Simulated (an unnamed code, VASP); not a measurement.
# ZnS in VASP and in the unnamed code

The input POSCAR:

```
ZnS
1.0
   -3.8109987816      0.0000000000      0.0000000000
   -1.9054993908     -3.3004217586      0.0000000000
    0.0000000000      0.0000000000     12.7180000000
Zn S
4 4
Direct
    0.3333333333      0.3333333333      0.8859848247
    0.3333333333      0.3333333333      0.3958134141
    0.6666666667      0.6666666667      0.1507277088
    0.6666666667      0.6666666667      0.6408991194
    0.3333333333      0.3333333333      0.0943579965
    0.3333333333      0.3333333333      0.5845294071
    0.6666666667      0.6666666667      0.3394437018
    0.6666666667      0.6666666667      0.8296151124
```

File INCAR.step1:

```
PREC = Accurate
ENCUT = 520
ISMEAR = 0
SIGMA = 0.05
LREAL = False
LASPH = True
NELM = 60
NBANDS = 46
GGA = PE
ALGO = Normal
EDIFF = 1E-4
LWAVE = True
LCHARG = False
```

The input INCAR.step2:

```
PREC = Accurate
ENCUT = 520
EDIFF = 1E-6
ISMEAR = 0
SIGMA = 0.05
LREAL = False
LASPH = True
NELM = 60
ALGO = Normal
ISIF = 2
LWAVE = False
LCHARG = False
METAGGA = R2SCAN
LMIXTAU = True
NBANDS = 46
ISTART = 1
```

File KPOINTS:

```
Automatic mesh
0
Gamma
  7 7 2
```

Input for the unnamed code:

```yaml
crystal:
  lattice:
    - [-3.8109987816, 0.0, 0.0]
    - [-1.9054993908, -3.3004217586, 0.0]
    - [0.0, 0.0, 12.718]
  atoms:
    - { symbol: Zn, position: [0.3333333333, 0.3333333333, 0.8859848247] }
    - { symbol: Zn, position: [0.3333333333, 0.3333333333, 0.3958134141] }
    - { symbol: Zn, position: [0.6666666667, 0.6666666667, 0.1507277088] }
    - { symbol: Zn, position: [0.6666666667, 0.6666666667, 0.6408991194] }
    - { symbol: S, position: [0.3333333333, 0.3333333333, 0.0943579965] }
    - { symbol: S, position: [0.3333333333, 0.3333333333, 0.5845294071] }
    - { symbol: S, position: [0.6666666667, 0.6666666667, 0.3394437018] }
    - { symbol: S, position: [0.6666666667, 0.6666666667, 0.8296151124] }
basis:
  ecutwfc: 500
kpoints:
  mp_grid: { grid: [7, 7, 2] }
hamiltonian:
  xc: r2scan
scf:
  occupations: { method: gaussian, width: 0.05 }
output:
  forces: true
  stress: true
  eigenvalues: true
  write_density: true
  write_potential: true
  elf: true
  volumetric_format: npy
```

Alike in both runs: task single point; functional r2SCAN; k mesh 7 × 7 × 2; occupations gaussian, width 0.05 eV; no spin polarisation.

|  | VASP | unnamed code |
| --- | --- | --- |
| version | VASP 6.6.1 | unnamed code |
| potentials or method | VASP PAW PBE potentials, release 64 (Zn, S) | scalar-relativistic, plane waves, PAW |
| plane-wave cutoff (eV) | 520 | 500 |
| valence electrons in the cell | 72 | 72 |

|  | VASP | unnamed code | unnamed code less VASP |
| --- | --- | --- | --- |
| gap on the k mesh at the Fermi level (eV) | 2.56 | 2.55 | -0.007 |
| least direct gap on the mesh (eV) | 2.56 | 2.55 | -0.007 |
| pressure (GPa) | -0.8 | -0.8 | -0.02 |
| traceless stress, the component that is largest in VASP (GPa) | -2.38 | -2.35 | +0.026 |
| rms of the force components (eV/Å) | 0.273 | 0.275 | +0.0019 |

VASP's potentials were made for PBE, not for r2SCAN. Atom by atom the forces differ by 0.007 eV/Å (rms over components).

Cost of the runs:

|  | VASP | unnamed code |
| --- | --- | --- |
| wall time | not given | 6.8 s |
| run on | 1 core | 2 threads |
| processor | Intel Xeon 6975P-C (Granite Rapids) | Intel Xeon 6975P-C (Granite Rapids) |
| launch command | `mpirun -np 1 vasp_std > vasp.out` | `dft run input.yaml --threads 2 --pin off --max-ram 5120MiB --backend cpu --events-out ev --progress --plain --runs-dir out` |

Each run was timed once on a host shared with other jobs, which can slow it. A time includes anything else that the run computed. The unnamed code was a development build. These times show the scale of the cost.
